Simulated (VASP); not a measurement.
SiSO, 3 atoms in the cell. The cell holds a slab with vacuum, 3 atoms: a = 3.011 Å, b = 3.011 Å, c = 28.406 Å, α = 90.00°, β = 90.00°, γ = 120.00°. 

- Program: VASP 6.6.1
- Task: relaxation of cell and atoms
- Functional: r2SCAN
- Potentials or basis: VASP PAW PBE potentials, release 64 (Si, O, S)
- Cutoff: 770 eV
- k mesh: 12 × 12 × 1
- Occupations: fermi-dirac, width 0.02 eV
- Spin: no spin polarisation
- Dipole correction: yes
- Further INCAR settings: ALGO = Normal; EDIFF = 1e-07; IBRION = 2; EDIFFG = -0.005; NSW = 80; ISIF = 3

Potentials or basis: VASP PAW PBE potentials, release 64 (Si, O, S).

Run with:

```sh
$ cat potpaw_PBE.64/Si/POTCAR potpaw_PBE.64/O/POTCAR potpaw_PBE.64/S/POTCAR > POTCAR
$ cp INCAR.step1 INCAR
$ mpirun -np 1 vasp_std > vasp.out
$ cp INCAR.step2 INCAR
$ mpirun -np 1 vasp_std > vasp.out
```

Hardware: 1 thread of Intel(R) Xeon(R) 6975P-C (Granite Rapids), with other jobs on the host.

Question: How long does it take, and how much memory?

Answer: Run time: 66 min on 1 thread of Intel(R) Xeon(R) 6975P-C (Granite Rapids), on a shared host, peak memory 0.66 GiB. Counts: k points 19, ion steps 6.
